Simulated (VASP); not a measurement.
# FeO (Wuestite) (R-3m) in VASP: settings compared

The runs below take FeO (Wuestite) through single point, with LDA, PBE, PBEsol, RPBE.

Program: VASP 6.6.1. These are calculated values, not measurements. Logs are shortened: lines on timing, memory, paths and dates and some standing lists are left out, and cuts for length are marked.

## (1) The cell of the first run

The structure is trigonal, space group R-3m (No. 166). Conventional cell: a = 3.038 Å, b = 3.038 Å, c = 7.559 Å, α = 90.00°, β = 90.00°, γ = 120.00°. Fe (site symmetry -3m) has 6 O at 2.16 Å within 2.9 Å. O (site symmetry -3m) has 6 Fe at 2.16 Å within 2.9 Å.

## (2) Single point, LDA, collinear spin, ferromagnetic start

Contents of INCAR:

```
  ALGO = Normal
  EDIFF = 1E-6
  ENCUT = 520
  GGA = CA
  ISIF = 2
  ISMEAR = -1
  ISPIN = 2
  LASPH = True
  LCHARG = False
  LMAXMIX = 4
  LORBIT = 11
  LREAL = False
  LWAVE = False
  MAGMOM = 3 0
  NBANDS = 18
  NELM = 150
  PREC = Accurate
  SIGMA = 0.05
```

Contents of KPOINTS:

```
k-points
0
Gamma
  11 11 11
```

Contents of POSCAR:

```
FeO
1.0
    1.5188209023      0.8768916568      2.5195772846
   -1.5188209023      0.8768916568      2.5195772846
    0.0000000000     -1.7537833136      2.5195772846
Fe O
1 1
Direct
    0.0000000000      0.0000000000      0.0000000000
    0.5000000000      0.5000000000      0.5000000000
```

Potentials or basis: VASP PAW LDA potentials, release 64 (Fe, O).

On the command line:

```bash
$ cat potpaw_LDA.64/Fe/POTCAR potpaw_LDA.64/O/POTCAR > POTCAR
$ mpirun -np 1 vasp_std > vasp.out
```

OUTCAR:

```text
EDIFF = 1E-6
   ENCUT = 520
   GGA = CA
   ISIF = 2
   ISMEAR = -1
   ISPIN = 2
   LASPH = True
   LORBIT = 11
   LREAL = False
   NELM = 150
   PREC = Accurate

 ion  position               nearest neighbor table
   1  0.000  0.000  0.000-   2 2.16   2 2.16   2 2.16   2 2.16   2 2.16   2 2.16
   2  0.500  0.500  0.500-   1 2.16   1 2.16   1 2.16   1 2.16   1 2.16   1 2.16

  LATTYP: Found a trigonal (rhomboedric) cell.
 ALAT       =     3.0698575869
 COS(alpha) =     0.5104391626

  Lattice vectors:

 A1 = (   1.5188209023,   0.8768916568,   2.5195772846)
 A2 = (  -1.5188209023,   0.8768916568,   2.5195772846)
 A3 = (   0.0000000000,  -1.7537833136,   2.5195772846)

Analysis of symmetry for initial positions (statically):
=====================================================================
 Subroutine PRICEL returns:
 Original cell was already a primitive cell.

 Routine SETGRP: Setting up the symmetry group for a
 trigonal (rhombohedral) supercell.

 Subroutine GETGRP returns: Found 12 space group operations
 (whereof 12 operations were pure point group operations)
 out of a pool of 12 trial point group operations.

The static configuration has the point symmetry D_3d.

Analysis of symmetry for dynamics (positions and initial velocities):
=====================================================================
 Subroutine PRICEL returns:
 Original cell was already a primitive cell.

 Routine SETGRP: Setting up the symmetry group for a
 trigonal (rhombohedral) supercell.

 Subroutine GETGRP returns: Found 12 space group operations
 (whereof 12 operations were pure point group operations)
 out of a pool of 12 trial point group operations.

The dynamic configuration has the point symmetry D_3d.

Analysis of structural, dynamic, and magnetic symmetry:
=====================================================================
 Subroutine PRICEL returns:
 Original cell was already a primitive cell.

 Routine SETGRP: Setting up the symmetry group for a
 trigonal (rhombohedral) supercell.

 Subroutine GETGRP returns: Found 12 space group operations
 (whereof 12 operations were pure point group operations)
 out of a pool of 12 trial point group operations.

The overall configuration has the point symmetry D_3d.

 Subroutine INISYM returns: Found 12 space group operations
 (whereof 12 operations are pure point group operations),
 and found     1 'primitive' translations

----------------------------------------------------------------------------------------

                                     Primitive cell

  volume of cell :      20.1341

  direct lattice vectors                    reciprocal lattice vectors
     1.518820902  0.876891657  2.519577285     0.329202738  0.190065290  0.132297324
    -1.518820902  0.876891657  2.519577285    -0.329202738  0.190065290  0.132297324
     0.000000000 -1.753783314  2.519577285     0.000000000 -0.380130579  0.132297324

  length of vectors
     3.069857587  3.069857587  3.069857587     0.402494521  0.402494521  0.402494521

  position of ions in fractional coordinates (direct lattice)
     0.000000000  0.000000000  0.000000000
     0.500000000  0.500000000  0.500000000

  ion indices of the primitive-cell ions
   primitive index   ion index
                 1           1
                 2           2

----------------------------------------------------------------------------------------

 KPOINTS: k-points

Automatic generation of k-mesh.
 Grid dimensions read from file:
 generate k-points for:   11   11   11

 Generating k-lattice:

  Cartesian coordinates                     Fractional coordinates (reciprocal lattice)
     0.029927522  0.017278663  0.012027029     0.090909091 -0.000000000  0.000000000
    -0.029927522  0.017278663  0.012027029    -0.000000000  0.090909091  0.000000000
     0.000000000 -0.034557325  0.012027029     0.000000000  0.000000000  0.090909091

  Length of vectors
     0.036590411  0.036590411  0.036590411

  Shift w.r.t. Gamma in fractional coordinates (k-lattice)
     0.000000000  0.000000000  0.000000000

[... 42 lines left out ...]
   LEPSILON=     F    determine dielectric tensor
   LRPA    =     F    only Hartree local field effects (RPA)
 spin polarized calculation
  energy-cutoff  :      520.00
  volume of cell :       20.13
 maximum number of plane-waves:       556
   NGX = 11   NGY = 11   NGZ = 11

 number of electron      13.9999999 magnetization       3.9932516

 Free energy of the ion-electron system (eV)
  ---------------------------------------------------
  ext. energy  EPLUGINS =         0.00000000
  ---------------------------------------------------
  free energy    TOTEN  =       -16.39656054 eV

  energy without entropy =      -16.38359761  energy(sigma->0) =      -16.39007907

 E-fermi :   5.7565     XC(G=0): -12.5937

 val. band max:        5.7558514033   @ k =  -0.4545   0.1818  -0.0000
 cond. band min:       5.7589832993   @ k =   0.2727   0.1818   0.1818
 fundamental gap:      0.0031318960
 Fermi energy:         5.7564911591

 spin component 1

 k-point     1 :       0.0000    0.0000    0.0000
  band No.  band energies     occupation
      1     -14.5642      1.00000
      2       1.9764      1.00000
      3       2.0783      1.00000
      4       2.0783      1.00000
      5       2.1063      1.00000
      6       2.1706      1.00000
[... 10 lines left out ...]
     17      26.3504      0.00000
     18      29.3943      0.00000
[... 463 lines left out ...]
 k-point    24 :      -0.1818    0.1818    0.0000
  band No.  band energies     occupation
      1     -13.8276      1.00000
      2      -1.3729      1.00000
      3      -0.2794      1.00000
      4       0.2248      1.00000
      5       2.4967      1.00000
      6       2.8414      1.00000
[... 10 lines left out ...]
     17      32.3082      0.00000
     18      34.0289      0.00000

 [... further k-points ...]

 spin component 2

 k-point     1 :       0.0000    0.0000    0.0000
  band No.  band energies     occupation
      1     -13.9920      1.00000
      2       2.5841      1.00000
      3       2.6881      1.00000
      4       2.6881      1.00000
      5       4.9643      1.00000
      6       5.0503      1.00000
[... 10 lines left out ...]
     17      27.6360      0.00000
     18      30.5337      0.00000
[... 463 lines left out ...]
 k-point    24 :      -0.1818    0.1818    0.0000
  band No.  band energies     occupation
      1     -13.2464      1.00000
      2      -0.5058      1.00000
      3       1.0859      1.00000
      4       1.2436      1.00000
      5       5.4847      0.99566
      6       5.7293      0.63256
[... 10 lines left out ...]
     17      33.1549      0.00000
     18      34.8022      0.00000

 [... further k-points ...]
[... 5 lines left out ...]
  --------------------------------------------------------------------------------------
  -------------------------------------------------------------------------------------
  Total       -1.9897669     -1.9897669     -2.1318686      0.0000000      0.0000000      0.0000000
  in kB     -158.3366141   -158.3366141   -169.6444179      0.0000000      0.0000000      0.0000000
  external PRESSURE =    -162.1058820 kB  Pullay stress =       0.0000000 kB

 VOLUME and BASIS-vectors are now :
 -----------------------------------------------------------------------------
  energy-cutoff  :      520.00
  volume of cell :       20.13
      direct lattice vectors                 reciprocal lattice vectors
     1.518820902  0.876891657  2.519577285     0.329202738  0.190065290  0.132297324
    -1.518820902  0.876891657  2.519577285    -0.329202738  0.190065290  0.132297324
     0.000000000 -1.753783314  2.519577285     0.000000000 -0.380130579  0.132297324

 POSITION                                       TOTAL-FORCE (eV/Angst)
 -----------------------------------------------------------------------------------
      0.00000      0.00000      0.00000        -0.000000      0.000000     -0.000000
      0.00000      0.00000      3.77937         0.000000     -0.000000      0.000000
 -----------------------------------------------------------------------------------
    total drift:                               -0.000000      0.000000     -0.000000

  FREE ENERGIE OF THE ION-ELECTRON SYSTEM (eV)
  ---------------------------------------------------
  free  energy   TOTEN  =       -16.3965605385 eV

  energy  without entropy=      -16.3835976070  energy(sigma->0) =      -16.39007907

 total charge

# of ion       s       p       d       tot
------------------------------------------
    1        0.292   0.360   6.104   6.756
    2        1.544   3.406   0.000   4.950
--------------------------------------------------
tot          1.836   3.766   6.104  11.706

 magnetization (x)

# of ion       s       p       d       tot
------------------------------------------
    1        0.024   0.021   3.526   3.571
    2        0.030   0.286   0.000   0.316
--------------------------------------------------
tot          0.054   0.307   3.526   3.887
```

Wall time 4.2 min (1 thread of AMD EPYC 7R13, shared host); peak memory 0.17 GiB.

What came out:

```yaml
Free_energy: -16.3966 eV
Pressure: -16.2 GPa
Band_gap_on_the_k_mesh: zero (filled and empty bands overlap)
Net_moment: 3.99 μB per cell
Site_moments: Fe +3.57; O +0.32 μB
Valence_electrons_inside_the_program's_atomic_spheres: Fe 6.76; O 4.95
```

Levels at points of the mesh, in eV from the Fermi level:
Spin up:
| k point | band 5 | band 6 | band 7 | band 8 | band 9 | band 10 | band 11 | band 12 | band 13 | band 14 |
| --- | --- | --- | --- | --- | --- | --- | --- | --- | --- | --- |
| (0.00, 0.00, 0.00) | -3.65 | -3.59 | -3.59 | -3.34 | -3.34 | 0.21 | 15.38 | 16.70 | 17.10 | 17.10 |
Spin down:
```
           k point  band 1  band 2  band 3  band 4  band 5  band 6  band 7  band 8  band 9  band 10
(0.00, 0.00, 0.00)  -19.75   -3.17   -3.07   -3.07   -0.79   -0.71   -0.71   -0.01   -0.01     0.98
```

Caveat: a cell with one magnetic atom can't hold antiferromagnetic order, which such compounds often take; semilocal functionals often make such compounds metallic where correlation or magnetic order opens a gap, which also shifts bond lengths. With open d or f shells a metallic result of LDA can be an artefact of self-interaction; +U or a hybrid may open a gap.

## (3) Single point, PBE

Contents of INCAR:

```
SYSTEM = FeO
ALGO = Normal ; EDIFF = 1E-6
ENCUT = 520 ; GGA = PE
ISIF = 2 ; ISMEAR = -1
LASPH = .True. ; LCHARG = .False.
LREAL = .False. ; LWAVE = .False.
NBANDS = 14 ; NELM = 80
PREC = Accurate ; SIGMA = 0.05
```

Contents of KPOINTS:

```
k-points
0
Gamma
  11 11 11
  0 0 0
```

POSCAR is that of step 2.

Potentials or basis: VASP PAW PBE potentials, release 64 (Fe, O).

On the command line:

```bash
$ cat potpaw_PBE.64/Fe/POTCAR potpaw_PBE.64/O/POTCAR > POTCAR
$ mpirun -np 1 vasp_std > vasp.out
```

Wall time 36 s (1 thread of AMD EPYC 7R13 (Zen 3), shared host); peak memory 0.14 GiB.

It converged, with:

* Free energy: -13.5323 eV
* Pressure: -26.0 GPa
* Band gap on the k mesh: zero (band 7 reaches 5.46 eV, above the bottom of band 8 at 4.66 eV)

Stress tensor (GPa, compression positive):
```
-26.01   0.00   0.00
  0.00 -26.01   0.00
  0.00   0.00 -25.90
```

Levels at points of the mesh, in eV from the Fermi level:
| k point | band 3 | band 4 | band 5 | band 6 | band 7 | band 8 | band 9 | band 10 | band 11 | band 12 |
| --- | --- | --- | --- | --- | --- | --- | --- | --- | --- | --- |
| (0.00, 0.00, 0.00) | -3.56 | -3.56 | -1.32 | -1.24 | -1.24 | -0.78 | -0.78 | 0.99 | 16.22 | 17.92 |

Caveat: the run has no spin polarisation; semilocal functionals often make such compounds metallic where correlation or magnetic order opens a gap, which also shifts bond lengths. With open d or f shells a metallic result of PBE can be an artefact of self-interaction; +U or a hybrid may open a gap.

## (4) Single point, PBE, collinear spin, ferromagnetic start

Contents of INCAR:

```
PREC = Accurate ; ENCUT = 520
EDIFF = 1E-6 ; ISMEAR = -1
SIGMA = 0.05 ; LREAL = False
LASPH = True ; NELM = 150
ALGO = Normal ; ISIF = 2
LWAVE = False ; LCHARG = True
ISPIN = 2 ; MAGMOM = -2.68 0
LORBIT = 11 ; LMAXMIX = 4
GGA = PE ; LELF = True
LVHAR = True ; NBANDS = 18
```

Contents of KPOINTS:

```
Automatic mesh
0
Gamma
  11 11 11
```

POSCAR is that of step 3.

On the command line:

```bash
$ cat potpaw_PBE.64/Fe/POTCAR potpaw_PBE.64/O/POTCAR > POTCAR
$ mpirun -np 1 vasp_std > vasp.out
```

Wall time 1.8 min (1 thread of AMD EPYC 7R13 (Zen 3), shared host); peak memory 0.18 GiB.

The run converged. Its results:

```
Free energy                                           : -14.9350 eV
Pressure                                              : -1.2 GPa
Band gap on the k mesh                                : zero (filled and empty bands overlap)
Net moment                                            : -4.00 μB per cell
Site moments                                          : Fe -3.62; O -0.30 μB
Valence electrons inside the program's atomic spheres : Fe 6.72; O 4.99
```

Stress tensor (GPa, compression positive):
```
-0.83  0.00  0.00
 0.00 -0.83  0.00
 0.00  0.00 -1.83
```

Levels at points of the mesh, in eV from the Fermi level:
Spin up:
```
           k point  band 2  band 3  band 4  band 5  band 6  band 7  band 8  band 9
(0.00, 0.00, 0.00)   -3.29   -3.18   -3.18   -0.78   -0.70   -0.70    0.20    0.20
```
Spin down:
```
           k point  band 6  band 7  band 8  band 9  band 10  band 11  band 12  band 13
(0.00, 0.00, 0.00)   -3.74   -3.74   -3.67   -3.67     0.06    15.45    16.72    17.13
```

Caveat: a cell with one magnetic atom can't hold antiferromagnetic order, which such compounds often take; semilocal functionals often make such compounds metallic where correlation or magnetic order opens a gap, which also shifts bond lengths.

## (5) Single point, PBEsol, collinear spin, ferromagnetic start

Contents of INCAR:

```
SYSTEM = FeO
PREC     = Accurate       ! precision mode
ENCUT    = 520            ! plane-wave cutoff, eV
EDIFF    = 1E-6           ! SCF threshold, eV
ISMEAR   = -1             ! smearing method
SIGMA    = 0.05           ! smearing width, eV
LREAL    = .False.        ! projectors in reciprocal space
LASPH    = .True.         ! aspherical terms in the spheres
NELM     = 150            ! most SCF steps
ALGO     = Normal         ! electronic algorithm
ISIF     = 2              ! what is computed and relaxed
LWAVE    = .False.        ! write WAVECAR
LCHARG   = .True.         ! write CHGCAR
ISPIN    = 2              ! spin polarisation
MAGMOM   = 3 0            ! initial moments
LORBIT   = 11             ! projections on sites
LMAXMIX  = 4              ! l up to which the mixer works
GGA      = PS             ! functional
LELF     = .True.         ! ELF
LVHAR    = .True.       
NBANDS   = 18             ! bands
```

Contents of KPOINTS:

```
regular mesh
0
Gamma
  11 11 11
  0 0 0
```

POSCAR is that of step 4.

On the command line:

```bash
$ cat potpaw_PBE.64/Fe/POTCAR potpaw_PBE.64/O/POTCAR > POTCAR
$ mpirun -np 1 vasp_std > vasp.out
```

Run time: 4.1 min. Hardware: 1 thread of AMD EPYC 7R13, shared host; peak memory 0.18 GiB.

It converged, with:

| Property | Result |
| --- | --- |
| Free energy | -15.8378 eV |
| Pressure | -9.2 GPa |
| Band gap on the k mesh | zero (filled and empty bands overlap) |
| Net moment | 4.00 μB per cell |
| Site moments | Fe +3.61; O +0.30 μB |
| Valence electrons inside the program's atomic spheres | Fe 6.73; O 4.96 |

Stress tensor (GPa, compression positive):
```
-8.89  0.00  0.00
 0.00 -8.89  0.00
 0.00  0.00 -9.92
```

Levels at points of the mesh, in eV from the Fermi level:
Spin up:
```
           k point  band 5  band 6  band 7  band 8  band 9  band 10  band 11  band 12  band 13  band 14
(0.00, 0.00, 0.00)   -3.85   -3.78   -3.78   -3.66   -3.66    -0.04    15.21    16.55    16.96    16.96
```
Spin down:
```tsv
k point	band 2	band 3	band 4	band 5	band 6	band 7	band 8	band 9
(0.00, 0.00, 0.00)	-3.29	-3.19	-3.19	-0.79	-0.71	-0.71	0.12	0.12
```

Caveat: the PAW data sets were made with another functional, which shifts forces and pressure a little; a cell with one magnetic atom can't hold antiferromagnetic order, which such compounds often take; semilocal functionals often make such compounds metallic where correlation or magnetic order opens a gap, which also shifts bond lengths.

## (6) Single point, RPBE, collinear spin, ferromagnetic start

Contents of INCAR:

```
ALGO = Normal ; EDIFF = 1E-6
ENCUT = 520 ; GGA = RP
ISIF = 2 ; ISMEAR = 0
ISPIN = 2 ; LASPH = True
LCHARG = False ; LMAXMIX = 4
LORBIT = 11 ; LREAL = False
LWAVE = False ; MAGMOM = 3 0
NBANDS = 18 ; NELM = 150
PREC = Accurate ; SIGMA = 0.1
```

Contents of KPOINTS:

```
k-points
0
Gamma
  11 11 11
```

POSCAR is that of step 5.

Potentials or basis: VASP PAW PBE potentials, release 64 (Fe, O).

On the command line:

```bash
$ cat potpaw_PBE.64/Fe/POTCAR potpaw_PBE.64/O/POTCAR > POTCAR
$ mpirun -np 1 vasp_std > vasp.out
```

It took 59 s on 1 thread of Intel Xeon Platinum 8488C (Sapphire Rapids), shared host; peak memory 0.21 GiB.

The run converged. Its results:

* Free energy: -14.1256 eV
* Pressure: 4.3 GPa
* Band gap on the k mesh: zero (filled and empty bands overlap)
* Net moment: 4.00 μB per cell
* Site moments: Fe +3.63; O +0.30 μB
* Valence electrons inside the program's atomic spheres: Fe 6.71; O 5.01

Stress tensor (GPa, compression positive):
```
4.60 0.00 0.00
0.00 4.60 0.00
0.00 0.00 3.67
```

Levels at points of the mesh, in eV from the Fermi level:
Spin up:
| k point | band 6 | band 7 | band 8 | band 9 | band 10 | band 11 | band 12 | band 13 |
| --- | --- | --- | --- | --- | --- | --- | --- | --- |
| (0.00, 0.00, 0.00) | -3.78 | -3.78 | -3.75 | -3.75 | 0.07 | 15.48 | 16.73 | 17.14 |
Spin down:
| k point | band 1 | band 2 | band 3 | band 4 | band 5 | band 6 | band 7 | band 8 | band 9 | band 10 |
| --- | --- | --- | --- | --- | --- | --- | --- | --- | --- | --- |
| (0.00, 0.00, 0.00) | -20.27 | -3.32 | -3.22 | -3.22 | -0.78 | -0.70 | -0.70 | 0.24 | 0.24 | 0.86 |

Caveat: the PAW data sets were made with another functional, which shifts forces and pressure a little; a cell with one magnetic atom can't hold antiferromagnetic order, which such compounds often take; semilocal functionals often make such compounds metallic where correlation or magnetic order opens a gap, which also shifts bond lengths.

## (7) Summary

| level | potentials or basis | spin | smearing | gap on the mesh (eV) | pressure (GPa) | moment (μB) |
| --- | --- | --- | --- | --- | --- | --- |
| LDA | VASP PAW LDA potentials, release 64 (Fe, O) | collinear, ferromagnetic start | fermi-dirac 0.05 eV | none | -16.2 | 3.99 |
| PBE | VASP PAW PBE potentials, release 64 (Fe, O) | off | fermi-dirac 0.05 eV | none | -26.0 | - |
| PBE | VASP PAW PBE potentials, release 64 (Fe, O) | collinear, ferromagnetic start | fermi-dirac 0.05 eV | none | -1.2 | 4.00 |
| PBEsol | VASP PAW PBE potentials, release 64 (Fe, O) | collinear, ferromagnetic start | fermi-dirac 0.05 eV | none | -9.2 | 4.00 |
| RPBE | VASP PAW PBE potentials, release 64 (Fe, O) | collinear, ferromagnetic start | gaussian 0.1 eV | none | 4.3 | 4.00 |

Alike in all rows: task single point; cell as given; k mesh 11 × 11 × 11; cutoff (eV) 520.

Caveats: semilocal functionals often make such compounds metallic where correlation or magnetic order opens a gap, which also shifts bond lengths; a cell with one magnetic atom can't hold antiferromagnetic order, which such compounds often take (some runs); the PAW data sets were made with another functional, which shifts forces and pressure a little (some runs).

Absolute energies hang on the potentials; compare differences alone.
